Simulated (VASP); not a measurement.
Runs of VASP 6.6.1 on PbSe2. It takes space group Fm-3m (No. 225, cubic). Conventional cell: a = 7.073 Å, b = 7.073 Å, c = 7.073 Å, α = 90.00°, β = 90.00°, γ = 90.00°. Within 4.0 Å of Pb (site symmetry m-3m) lie 8 Se at 3.06 Å. Within 4.0 Å of Se (site symmetry -43m) lie 4 Pb at 3.06 Å and 6 Se at 3.54 Å. 

```csv
level,spin,cutoff (eV),smearing,grid for exact exchange (PRECFOCK),share of exact exchange,screening parameter,gap on the mesh (eV),pressure (GPa)
PBE,off,500,methfessel-paxton 0.05 eV,-,-,-,none,1.3
PBE-based screened hybrid with 35 % exact exchange,off,400,fermi-dirac 0.02 eV,Normal,0.35,0.2078 1/Å,none,(a)
PBE,off,500,fermi-dirac 0.02 eV,-,-,-,none,1.3
PBE,collinear,500,fermi-dirac 0.02 eV,-,-,-,none,1.2
HSE06,off,400,fermi-dirac 0.02 eV,Normal,0.25,0.2079 1/Å,none,-0.7
PBE-based global hybrid with 15 % exact exchange,off,400,fermi-dirac 0.02 eV,Normal,0.15,-,none,0.4
```

Alike in all rows: task single point; potentials or basis VASP PAW PBE potentials, release 64 (Pb_d, Se); cell as given; k mesh 4 × 4 × 4.

Task: Fill in the values left out.

Result: (a) -1.9.

Caveats: all runs use coarse meshes; the structure was generated, so it needn't be the stable form of PbSe2; spin-orbit coupling is left out, which moves the levels of the heavy elements; the PAW data sets were made with another functional, which shifts forces and pressure a little (at least some runs); a moment this small can come from the mesh or the smearing (at least some runs).

A k mesh can miss the band edges, and the runs leave out spin-orbit coupling on Pb, Se.

A gap of «none» marks levels without a gap at the run's occupations.

Time and hardware: 6 timed runs behind this (inputs of 3 atoms) took 12 s to 35 min of wall time each (median 11 min), on one MPI rank of Intel Xeon 8481C or virtual AMD Turin. Of these: PBE single point (3 runs), 12 to 31 s each; HSE06 single point, 22 min. Launch command: `mpirun -np 1 vasp_std > vasp.out`. The times give a sense of scale, and aren't a controlled comparison. The hosts were shared, so the times are rough.
